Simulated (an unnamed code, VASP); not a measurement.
Two plane-wave programs on Na4ScTaSi3O12

```xyz
42
Lattice="4.5915 2.6509 7.4254 -4.5915 2.6509 7.4254 0.0000 -5.3018 7.4254" Properties=species:S:1:pos:R:3 pbc="T T T"
Na    1.2123    2.7888   12.9231
Na    1.8090   -2.4443   12.9231
Na   -3.0213   -0.3445   12.9231
Na   -1.5702    2.3064    9.2104
Na    2.7825    0.2066    9.2104
Na   -1.2123   -2.5130    9.2104
Na    0.0000    0.0000   10.9885
Na    0.0000    0.0000   22.1265
Sc    0.0000    0.0000    7.8268
Sc    0.0000    0.0000   18.9649
Ta    0.0000    0.0000   14.3962
Ta    0.0000    0.0000    3.2582
Si   -1.8974    2.6235   13.0346
Si    3.2207    0.3314   13.0346
Si   -1.3233   -2.9549   13.0346
Si   -3.2682   -0.3040    9.3219
Si    1.3708    2.9823    9.3219
Si    1.8974   -2.6783    9.3219
O     1.8003    0.2093    6.9200
O    -0.7189   -1.6638    6.9200
O    -1.0815    1.4544    6.9200
O    -3.5100   -1.1965   10.6327
O     0.7189    3.6380   10.6327
O     2.7912   -2.4416   10.6327
O    -1.6587   -0.2493   15.4349
O     0.6135    1.5612   15.4349
O     1.0453   -1.3119   15.4349
O     3.5462    1.3390   11.7222
O    -0.6135   -3.7406   11.7222
O    -2.9328    2.4016   11.7222
O     0.8995   -1.4081    9.1974
O    -1.6692   -0.0749    9.1974
O     0.7697    1.4830    9.1974
O     3.8218   -1.1679   12.9101
O    -2.9223   -2.7258   12.9101
O    -0.8995    3.8937   12.9101
O    -1.0255    1.2081   13.0985
O     1.5590    0.2840   13.0985
O    -0.5335   -1.4921   13.0985
O    -4.0580    1.1588    9.3858
O     3.0325    2.9350    9.3858
O     1.0255   -4.0937    9.3858
```

Alike in both runs: task electric field gradients; functional r2SCAN; k mesh 3 × 3 × 3; occupations fermi-dirac, width 0.02 eV; no spin polarisation.

```csv
,VASP,unnamed code
version,VASP 6.6.1,unnamed code
potentials or method,"VASP PAW PBE potentials, release 64 (Na_pv, Sc_sv, Ta_pv, Si, O)","plane-wave PAW, scalar-relativistic"
plane-wave cutoff (eV),520,500
valence electrons in the cell,268,288
```

The unnamed code gave:

| Property | Result |
| --- | --- |
| gap on the k mesh at the Fermi level (eV) | 3.93 |
| pressure (GPa) | -4.6 |
| traceless stress, the component that is largest in VASP (GPa) | 0.37 |
| rms of the force components (eV/Å) | 0.143 |
| size of Vzz on the site where it differs most (V/Å²) | 18.3 |

Task: Estimate VASP's values.

Result: gap on the k mesh at the Fermi level (eV): 3.91; pressure (GPa): -4.2; traceless stress, the component that is largest in VASP (GPa): 0.30; rms of the force components (eV/Å): 0.133; size of Vzz on the site where it differs most (V/Å²): 14.1.

VASP's potentials were made for PBE, not for r2SCAN. Atom by atom the forces differ by 0.026 eV/Å (rms over components). VASP's potentials hold 268 valence electrons a cell and the unnamed code's 288, so a difference there can come from the potentials and not from the codes.

Neither program's run includes spin-orbit coupling.

Run times:

|  | VASP | unnamed code |
| --- | --- | --- |
| wall time | not given | 216 s |
| run on | 1 MPI rank | 1 thread |
| processor | AMD EPYC 7R13 (Zen 3) | Arm Neoverse V2 |
| GPUs | 1 NVIDIA H100 GPU | none |
| launch command | `mpirun -np 1 vasp_std > vasp.out` | `dft run input.yaml --threads 1 --pin off --max-ram 2560MiB --backend cpu --events-out ev --progress --plain --runs-dir out` |

Each run was timed once on a shared host, so it is rough. A time includes anything else that the run computed. The unnamed code was a development build.
